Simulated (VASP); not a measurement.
A run of VASP 6.6.1 is set up as follows.

Contents of INCAR:

```
PREC = Accurate
ENCUT = 520
EDIFF = 1E-7
ISMEAR = -1
SIGMA = 0.1
LREAL = False
LASPH = True
NELM = 60
ALGO = Normal
ISIF = 2
LWAVE = False
LCHARG = False
GGA = PS
NBANDS = 11
```

File KPOINTS:

```
regular mesh
0
Gamma
  14 14 14
```

File POSCAR:

```
BeTe
1.0
    0.0000000000      2.8027739155      2.8027739155
    2.8027739155      0.0000000000      2.8027739155
    2.8027739155      2.8027739155      0.0000000000
Be Te
1 1
Direct
    0.0000000000      0.0000000000      0.0000000000
    0.7500000000      0.7500000000      0.7500000000
```

Potentials or basis: VASP PAW PBE potentials, release 64 (Be, Te).

Command:

```sh
$ cat potpaw_PBE.64/Be/POTCAR potpaw_PBE.64/Te/POTCAR > POTCAR
$ mpirun -np 1 vasp_std > vasp.out
```

(1) What does it give for the band gap on the k mesh?

(2) What does it give for the pressure?

Results:

(1) 1.82 eV (least direct gap 3.59 eV).

(2) 0.2 GPa.

Caveat: the PAW data sets were made with another functional, which shifts forces and pressure a little; spin-orbit coupling is left out, which moves the levels of the heavy elements.

Run time: the PBEsol single point behind this (2 atoms in its input) took 30 s of wall time on one MPI rank of AMD EPYC 7R13 (Zen 3). The host was shared with other jobs, which can slow a run.
